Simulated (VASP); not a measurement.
# Si15GeC15 (a cell with a defect) in VASP: a series of runs

Runs on Si15GeC15 (a cell with a defect). Level: PBE. Tasks: single point.

Everything below comes from runs of VASP 6.6.1. Logs are shortened: lines on timing, memory, paths and dates and some standing lists are left out, and cuts for length are marked.

### Step 1. The cell of the first run

The cell holds a defect, 31 atoms: a = 6.188 Å, b = 6.188 Å, c = 10.129 Å, α = 90.00°, β = 90.00°, γ = 120.00°.

### Step 2. Single point, PBE

File INCAR:

```
PREC = Accurate
ENCUT = 520
EDIFF = 1E-6
ISMEAR = -1
SIGMA = 0.01
LREAL = Auto
LASPH = True
NELM = 120
ALGO = Normal
ISIF = 2
LWAVE = False
LCHARG = True
GGA = PE
LELF = True
LVHAR = True
NBANDS = 88
GGA_COMPAT = False
```

File KPOINTS:

```
regular mesh
0
Gamma
  1 1 1
```

File POSCAR:

```
Si15GeC15
1.0
    6.1879230300      0.0000000600      0.0000000000
   -3.0939615600      5.3588985100      0.0000000000
    0.0000000000      0.0000000000     10.1287833600
Si Ge C
15 1 15
Direct
    0.3347868745      0.1699175639      0.9401582265
    0.0055655921      0.0102287811      0.6971068241
   -0.0012691968     -0.0033936078      0.1889141007
    0.3355378348      0.6701955585      0.9391893046
    0.2125592407      0.7922484405      0.4236786243
    0.0014048134      0.5073139554      0.6917673872
    0.0000648937      0.4980348098      0.1872758981
    0.8360214717      0.1699214770      0.9401575354
    0.6715271392      0.3421219783      0.4410047921
    0.5054806421      0.0100535529      0.6912039434
    0.5013542072      0.0018449631      0.1858697075
    0.8353169391      0.6697387426      0.9398124791
    0.5805974009      0.7922202589      0.4236910641
    0.5068206075      0.5073020070      0.6917632406
    0.4988299915      0.4980409622      0.1872961374
    0.1630323479      0.3250895659      0.4417808972
    0.3375208733      0.1743716508      0.7515642037
    0.1642988246      0.3277501873      0.2421846645
    0.0010116765      0.0011354945      0.0006265313
    0.3371934547      0.6734725379      0.7481491834
    0.1677437042      0.8313025488      0.2452085223
   -0.0104902541      0.5010505416      0.5063864847
    0.0030813410      0.5029093189     -0.0013138794
    0.8377518741      0.1743654872      0.7515640062
    0.6681914541      0.3355191289      0.2496095444
    0.5113639393      0.0217658478      0.5057809826
    0.5018655058      0.0028494605     -0.0016776941
    0.8389799951      0.6770538652      0.7511155812
    0.6644247175      0.8313083280      0.2452197773
    0.5124572781      0.5010085495      0.5063931982
    0.5007126106      0.5029141651     -0.0013038091
```

Potentials or basis: VASP PAW PBE potentials, release 64 (Si, Ge_d, C).

Run with:

```
$ cat potpaw_PBE.64/Si/POTCAR potpaw_PBE.64/Ge_d/POTCAR potpaw_PBE.64/C/POTCAR > POTCAR
$ mpirun -np 1 vasp_gam > vasp.out
```

OUTCAR:

```text
PREC = Accurate
   ENCUT = 520
   EDIFF = 1E-6
   ISMEAR = -1
   LREAL = Auto
   LASPH = True
   NELM = 120
   ISIF = 2
   GGA = PE

 ion  position               nearest neighbor table
   1  0.335  0.170  0.940-  31 1.88  27 1.89  19 1.89  17 1.91   2 3.03  15 3.06  11 3.07  10 3.08
                             8 3.09  12 3.09   4 3.09   4 3.09  12 3.10   3 3.10  14 3.10   8 3.10
   2  0.006  0.010  0.697-  24 1.86  17 1.86  28 1.87   1 3.03   8 3.03  12 3.06  14 3.09   6 3.09
                            10 3.09  10 3.09   6 3.10  14 3.10
   3  0.999  0.997  0.189-  18 1.85  29 1.88  21 1.88  19 1.91  12 3.07  15 3.09   7 3.09  11 3.09
                            11 3.09   8 3.10   1 3.10   7 3.10  15 3.10
   4  0.336  0.670  0.939-  27 1.88  23 1.88  31 1.88  20 1.94  11 3.07   6 3.08  14 3.08   7 3.09
                            15 3.09   8 3.09   1 3.09  12 3.09  12 3.09   1 3.09   8 3.09  10 3.10
   5  0.213  0.792  0.424-  22 1.83  21 1.86  26 1.87  13 2.28  16 2.76  11 2.89   7 2.90   9 3.11
                             6 3.14
   6  0.001  0.507  0.692-  22 1.88  28 1.88  24 1.88  20 1.89  14 3.06  12 3.07  10 3.07   4 3.08
                             2 3.09   9 3.09   8 3.10   2 3.10  10 3.12  14 3.13   5 3.14
   7  0.000  0.498  0.187-  18 1.88  21 1.88  25 1.89  23 1.91   5 2.90   8 3.06  11 3.08  15 3.09
                            12 3.09   3 3.09   4 3.09   3 3.10  15 3.10  11 3.11   9 3.12
   8  0.836  0.170  0.940-  23 1.88  27 1.89  19 1.89  24 1.91   2 3.03   7 3.06  11 3.07  10 3.08
                             1 3.09  12 3.09   4 3.09   4 3.09  12 3.10   3 3.10   6 3.10   1 3.10
   9  0.672  0.342  0.441-  30 1.83  22 1.83  26 1.84  25 1.94  14 3.09   6 3.09  10 3.10  13 3.11
                             5 3.11   7 3.12  15 3.12
  10  0.505  0.010  0.691-  26 1.88  24 1.88  17 1.88  20 1.89  14 3.07   6 3.07   8 3.08   1 3.08
                             2 3.09   2 3.09   9 3.10   4 3.10   6 3.12  14 3.12
  11  0.501  0.002  0.186-  21 1.89  29 1.89  27 1.90  25 1.90   5 2.89  13 2.89   4 3.07   1 3.07
                             8 3.07   7 3.08  15 3.08   3 3.09   3 3.09  15 3.11   7 3.11
  12  0.835  0.670  0.940-  19 1.88  23 1.89  31 1.89  28 1.91   2 3.06  14 3.07   6 3.07   3 3.07
                             7 3.09  15 3.09   1 3.09   8 3.09   4 3.09   4 3.09   8 3.10   1 3.10
  13  0.581  0.792  0.424-  30 1.83  29 1.86  26 1.87   5 2.28  16 2.76  11 2.89  15 2.90   9 3.11
                            14 3.14
  14  0.507  0.507  0.692-  30 1.88  28 1.88  17 1.88  20 1.89   6 3.06  12 3.07  10 3.07   4 3.08
                             2 3.09   9 3.09   1 3.10   2 3.10  10 3.12   6 3.13  13 3.14
  15  0.499  0.498  0.187-  18 1.88  29 1.88  25 1.89  31 1.91  13 2.90   1 3.06  11 3.08   7 3.09
                            12 3.09   3 3.09   4 3.09   3 3.10   7 3.10  11 3.11   9 3.12
  16  0.163  0.325  0.442-  30 1.98  22 1.98  18 2.02  13 2.76   5 2.76
  17  0.338  0.174  0.752-   2 1.86  10 1.88  14 1.88   1 1.91
  18  0.164  0.328  0.242-   3 1.85   7 1.88  15 1.88  16 2.02
  19  0.001  0.001  0.001-  12 1.88   1 1.89   8 1.89   3 1.91
  20  0.337  0.673  0.748-   6 1.89  14 1.89  10 1.89   4 1.94
  21  0.168  0.831  0.245-   5 1.86   7 1.88   3 1.88  11 1.89
  22  0.990  0.501  0.506-   9 1.83   5 1.83   6 1.88  16 1.98
  23  0.003  0.503  0.999-   8 1.88   4 1.88  12 1.89   7 1.91
  24  0.838  0.174  0.752-   2 1.86  10 1.88   6 1.88   8 1.91
  25  0.668  0.336  0.250-  15 1.89   7 1.89  11 1.90   9 1.94
  26  0.511  0.022  0.506-   9 1.84  13 1.87   5 1.87  10 1.88
  27  0.502  0.003  0.998-   4 1.88   1 1.89   8 1.89  11 1.90
  28  0.839  0.677  0.751-   2 1.87  14 1.88   6 1.88  12 1.91
  29  0.664  0.831  0.245-  13 1.86  15 1.88   3 1.88  11 1.89
  30  0.512  0.501  0.506-   9 1.83  13 1.83  14 1.88  16 1.98
  31  0.501  0.503  0.999-   1 1.88   4 1.88  12 1.89  15 1.91

  LATTYP: Found a hexagonal cell.
 ALAT       =     6.1879230300
 C/A-ratio  =     1.6368631786

  Lattice vectors:

 A1 = (   6.1879230300,   0.0000000600,   0.0000000000)
 A2 = (  -3.0939615600,   5.3588985100,   0.0000000000)
 A3 = (   0.0000000000,   0.0000000000,  10.1287833600)

Analysis of symmetry for initial positions (statically):
=====================================================================
 Subroutine PRICEL returns:
 Original cell was already a primitive cell.

 Routine SETGRP: Setting up the symmetry group for a
 hexagonal supercell.

 Subroutine GETGRP returns: Found  1 space group operations
 (whereof  1 operations were pure point group operations)
 out of a pool of 24 trial point group operations.

The static configuration has the point symmetry C_1 .

Analysis of symmetry for dynamics (positions and initial velocities):
=====================================================================
 Subroutine PRICEL returns:
 Original cell was already a primitive cell.

 Routine SETGRP: Setting up the symmetry group for a
 hexagonal supercell.

[... 89 lines left out ...]
                31          31

----------------------------------------------------------------------------------------

 KPOINTS: regular mesh

Automatic generation of k-mesh.
 Grid dimensions read from file:
 generate k-points for:    1    1    1

 Generating k-lattice:

  Cartesian coordinates                     Fractional coordinates (reciprocal lattice)
     0.161605112  0.093302757  0.000000000     1.000000000  0.000000000  0.000000000
    -0.000000002  0.186605511  0.000000000     0.000000000  1.000000000  0.000000000
     0.000000000  0.000000000  0.098728541     0.000000000  0.000000000  1.000000000

  Length of vectors
     0.186605511  0.186605511  0.098728541

  Shift w.r.t. Gamma in fractional coordinates (k-lattice)
     0.000000000  0.000000000  0.000000000

 Subroutine IBZKPT returns following result:
 ===========================================

 Found      1 irreducible k-points:

 Following reciprocal coordinates:
            Coordinates               Weight
  0.000000  0.000000  0.000000      1.000000
   k-points           NKPTS =      1   k-points in BZ     NKDIM =      1   number of bands    NBANDS=     88
   number of dos      NEDOS =    301   number of ions     NIONS =     31
   total plane-waves  NPLWV = 184320
   dimension x,y,z NGX =    48 NGY =   48 NGZ =   80
   dimension x,y,z NGXF=    96 NGYF=   96 NGZF=  160
   ions per type =              15   1  15
   NGX,Y,Z   is equivalent  to a cutoff of  12.90, 12.90, 13.13 a.u.
   NGXF,Y,Z  is equivalent  to a cutoff of  25.79, 25.79, 26.26 a.u.
 SYSTEM =  unknown system
   PREC   = accura    normal or accurate (medium, high low for compatibility)
   ISTART =      0    job   : 0-new  1-cont  2-samecut
   ICHARG =      2    charge: 1-file 2-atom 10-const
   ISPIN  =      1    spin polarized calculation?
   LNONCOLLINEAR =      F non collinear calculations
   LSORBIT =      F    spin-orbit coupling
   LASPH  =      T    aspherical Exc in radial PAW
   ENCUT  =  520.0 eV  38.22 Ry    6.18 a.u.  11.51 11.51 18.83*2*pi/ulx,y,z
   NELM   =    120;   NELMIN=  2; NELMDL= -5     # of ELM steps
   EDIFF  = 0.1E-05   stopping-criterion for ELM
   LREAL  =      T    real-space projection
   EDIFFG = 0.1E-04   stopping-criterion for IOM
   NSW    =      0    number of steps for IOM
   IBRION =     -1    ionic relax: 0-MD 1-quasi-New 2-CG
   NFREE  =      0    steps in history (QN), initial steepest desc. (CG)
   ISIF   =      2    stress and relaxation
   ISYM   =      2    0-nonsym 1-usesym 2-fastsym
   POTIM  = 0.5000    time-step for ionic-motion
   TEBEG  =    0.0;   TEEND  =   0.0 temperature during run
   PSTRESS=    0.0 pullay stress
   NELECT =     134.0000    total number of electrons
   NUPDOWN=      -1.0000    fix difference up-down
   EMIN   =  10.00;   EMAX   =-10.00  energy-range for DOS
   EFERMI =   0.00;   METHOD = LEGACY
   ISMEAR =    -1;   SIGMA  =   0.01  broadening in eV -4-tet -1-fermi 0-gaus
   EFERMI_NEDOS =   21; number of points for ismear=-14 and -15
   IALGO  =     38    algorithm
   IMIX   =      4    mixing-type and parameters
     AMIX     =   0.40;   BMIX     =  1.00
     AMIX_MAG =   1.60;   BMIX_MAG =  1.00
  volume/ion in A,a.u.               =      10.83        73.12
  Fermi-wavevector in a.u.,A,eV,Ry     =   1.205176  2.277453 19.761775  1.452450
  Thomas-Fermi vector in A             =   2.340880
   LORBIT       =      0    0 simple, 1 ext, 2 COOP (PROOUT), +10 PAW based schemes
   GGA     = PE    functional components
[... 5 lines left out ...]
 non-spin polarized calculation
  energy-cutoff  :      520.00
  volume of cell :      335.88
 maximum number of plane-waves:      4519
 NGX is ok and might be reduce to    48
   NGX = 23   NGY = 23   NGZ = 37

 number of electron     134.0000005 magnetization

 Free energy of the ion-electron system (eV)
  ---------------------------------------------------
  ext. energy  EPLUGINS =         0.00000000
  ---------------------------------------------------
  free energy    TOTEN  =      -209.62859754 eV

  energy without entropy =     -209.62859754  energy(sigma->0) =     -209.62859754

 E-fermi :   9.4666     XC(G=0): -11.1748

 val. band max:        9.2176965399   @ k =   0.0000   0.0000   0.0000
 cond. band min:       9.8978003990   @ k =   0.0000   0.0000   0.0000
 fundamental gap:      0.6801038591
 Fermi energy:         9.4666073246

 k-point     1 :       0.0000    0.0000    0.0000
  band No.  band energies     occupation
      1     -16.2296      2.00000
      2     -16.2238      2.00000
      3     -16.2048      2.00000
      4     -16.1528      2.00000
      5     -16.1263      2.00000
      6      -7.5160      2.00000
[... 71 lines left out ...]
     78      12.3160      0.00000
     79      12.3994      0.00000
 [bands above 79 left out]

------------------------ aborting loop because EDIFF is reached ----------------------------------------

  FORCE on cell =-STRESS in cart. coord.  units (eV):
  Direction    XX          YY          ZZ          XY          YZ          ZX
  --------------------------------------------------------------------------------------
  -------------------------------------------------------------------------------------
  Total       29.2222018     20.9343309     -4.8678371      0.0077785      4.1165251      0.0006293
  in kB      139.3945510     99.8600885    -23.2203572      0.0371047     19.6364796      0.0030020
  external PRESSURE =      72.0114274 kB  Pullay stress =       0.0000000 kB

 VOLUME and BASIS-vectors are now :
 -----------------------------------------------------------------------------
  energy-cutoff  :      520.00
  volume of cell :      335.88
      direct lattice vectors                 reciprocal lattice vectors
     6.187923030  0.000000060  0.000000000     0.161605112  0.093302757  0.000000000
    -3.093961560  5.358898510  0.000000000    -0.000000002  0.186605511  0.000000000
     0.000000000  0.000000000 10.128783360     0.000000000  0.000000000  0.098728541

 POSITION                                       TOTAL-FORCE (eV/Angst)
 -----------------------------------------------------------------------------------
      1.54592      0.91057      9.52266        -0.005612      0.000514      0.004438
      0.00279      0.05482      7.06084         0.000159     -0.002843      0.007056
      3.09661      5.34071      1.91347         0.000999      0.000312     -0.009593
      0.00272      3.59151      9.51285         0.000888     -0.003281      0.007681
     -1.13589      4.24558      4.29135         0.024372      0.001553      0.004867
     -1.56092      2.71864      7.00676        -0.003287      0.003139      0.005903
[... 23 lines left out ...]
      1.62094      2.68485      5.12915        -0.003817     -0.002004     -0.013261
      1.54237      2.69507     10.11558         0.002163     -0.004896     -0.002513
 -----------------------------------------------------------------------------------
    total drift:                               -0.015797     -0.066173      0.013776

  FREE ENERGIE OF THE ION-ELECTRON SYSTEM (eV)
  ---------------------------------------------------
  free  energy   TOTEN  =      -209.6285975377 eV

  energy  without entropy=     -209.6285975376  energy(sigma->0) =     -209.62859754
```

Wall time 63 s (1 thread of Intel Xeon 8481C, shared host); peak memory 0.4 GiB.

What came out:

- Free energy: -209.6286 eV
- Pressure: 7.2 GPa
- Largest force: 0.025 eV/Å
- Band gap on the k mesh: 0.68 eV

Forces in eV/Å, atoms in the order of the input:
```
Si  -0.006  0.001  0.004
Si   0.000 -0.003  0.007
Si   0.001  0.000 -0.010
Si   0.001 -0.003  0.008
Si   0.024  0.002  0.005
Si  -0.003  0.003  0.006
Si   0.000  0.004 -0.006
Si   0.007 -0.001  0.004
Si   0.002 -0.003  0.003
Si   0.000  0.002  0.001
Si   0.000 -0.004  0.001
Si  -0.001  0.003  0.006
Si  -0.023  0.004  0.003
Si   0.004  0.005  0.008
Si   0.001  0.005 -0.010
Ge  -0.004  0.023  0.008
C    0.014 -0.004 -0.009
C   -0.001 -0.001 -0.006
C   -0.004 -0.003  0.003
C   -0.002 -0.007  0.002
C   -0.001  0.008  0.011
C    0.003 -0.003 -0.011
C   -0.006 -0.004 -0.003
C   -0.012 -0.003 -0.010
C   -0.002 -0.006  0.003
C    0.000  0.000 -0.007
C    0.001 -0.003  0.002
C    0.001 -0.015 -0.009
C    0.006  0.009  0.012
C   -0.004 -0.002 -0.013
C    0.002 -0.005 -0.003
```

Caveat: the k points lie up to 1.17 Å⁻¹ apart, too coarse for converged energies, forces and pressures.

### Step 3. Single point, PBE

File INCAR:

```
ALGO = Normal
EDIFF = 1E-6
ENCUT = 520
GGA = PE
GGA_COMPAT = F
ISIF = 2
ISMEAR = -1
LASPH = T
LCHARG = F
LREAL = Auto
LWAVE = F
NBANDS = 88
NELM = 120
PREC = Accurate
SIGMA = 0.01
```

File KPOINTS:

```
k-points
0
Gamma
  1 1 1
```

File POSCAR:

```
Si15GeC15
1.0
    6.1879230300      0.0000000600      0.0000000000
   -3.0939615600      5.3588985100      0.0000000000
    0.0000000000      0.0000000000     10.1287833600
Si Ge C
15 1 15
Direct
    0.3331881398      0.1680856576      0.9398649040
   -0.0042821990     -0.0040129515      0.6914519495
    0.0050777989      0.0040614689      0.1869922510
    0.3331871735      0.6668103479      0.9398606586
    0.1609454058      0.8313185969      0.4407143327
   -0.0042860273      0.5014239391      0.6914558986
    0.0050671215      0.5027292446      0.1869843527
    0.8329040447      0.1673114257      0.9389096066
    0.7108713688      0.2901876112      0.4234043564
    0.4930090316     -0.0026393539      0.6908682663
    0.5012525747      0.0014881733      0.1855766811
    0.8333475355      0.6675300798      0.9395351506
    0.7108496976      0.9223712575      0.4234119585
    0.4927912873      0.4972519941      0.6968080715
    0.5065414509      0.5041201964      0.1886308486
    0.1783253151      0.3399629580      0.4416021985
    0.3286530838      0.1652628761      0.7512684130
    0.1754524762      0.3385929004      0.2419396203
    0.0002308173      0.0021381260     -0.0016014757
    0.3286558857      0.6651004817      0.7512650562
    0.1675194460      0.8346119975      0.2492868008
    0.0020866109      0.5132894371      0.5060914838
    0.0002323503      0.4998060693     -0.0016080905
    0.8295907657      0.1656448519      0.7478809380
    0.6717955119      0.3350393661      0.2449245790
    0.4812736174     -0.0085000731      0.5054897334
    0.5001842505      0.0009436585     -0.0019470256
    0.8259569240      0.6638352907      0.7508022168
    0.6717901155      0.8384553190      0.2449270472
    1.0020716596      0.9904539020      0.5060960253
    0.5019829167      0.5018467815      0.0003348872
```

Potentials or basis: VASP PAW PBE potentials, release 64 (Si, Ge_d, C).

Run with:

```
$ cat potpaw_PBE.64/Si/POTCAR potpaw_PBE.64/Ge_d/POTCAR potpaw_PBE.64/C/POTCAR > POTCAR
$ mpirun -np 1 vasp_gam > vasp.out
```

Run time: 80 s. Hardware: 1 thread of Intel Xeon 8481C, shared host; peak memory 0.4 GiB.

The run converged. Its results:

* Free energy: -209.6294 eV
* Pressure: 7.2 GPa
* Largest force: 0.023 eV/Å
* Band gap on the k mesh: 0.68 eV

Forces in eV/Å, atoms in the order of the input:
```
Si  -0.002  0.003  0.003
Si   0.000 -0.001  0.015
Si   0.000 -0.005 -0.002
Si   0.001 -0.001  0.002
Si  -0.002 -0.003  0.001
Si   0.000  0.002  0.013
Si  -0.003  0.004 -0.001
Si   0.002 -0.001  0.005
Si   0.008 -0.007 -0.006
Si  -0.002  0.000  0.013
Si  -0.004 -0.004  0.004
Si  -0.002 -0.001  0.000
Si  -0.001  0.012 -0.008
Si   0.001  0.001  0.010
Si  -0.001  0.001 -0.008
Ge  -0.021 -0.006  0.002
C    0.008 -0.004 -0.011
C   -0.001 -0.007  0.001
C   -0.003 -0.007 -0.001
C    0.000  0.009 -0.011
C    0.000 -0.005  0.006
C    0.008  0.009 -0.012
C   -0.010 -0.001  0.001
C    0.004  0.002 -0.004
C   -0.007  0.004  0.007
C   -0.003  0.003 -0.005
C    0.006 -0.003  0.002
C    0.020  0.009 -0.007
C    0.001 -0.003  0.004
C    0.007  0.006 -0.011
C   -0.005 -0.005  0.000
```

Stress tensor (GPa, compression positive):
```
10.98 -1.71 -1.71
-1.71 12.96 -0.98
-1.71 -0.98 -2.33
```

Levels at points of the mesh, in eV from the valence-band top:
| k point | band 63 | band 64 | band 65 | band 66 | band 67 | band 68 | band 69 | band 70 | band 71 | band 72 |
| --- | --- | --- | --- | --- | --- | --- | --- | --- | --- | --- |
| (0.00, 0.00, 0.00) | -1.98 | -1.75 | -1.49 | -1.48 | 0.00 | 0.68 | 0.73 | 1.11 | 1.24 | 1.55 |

Caveat: the k points lie up to 1.17 Å⁻¹ apart, too coarse for converged energies, forces and pressures.

(Continued in part 2 of 2.)
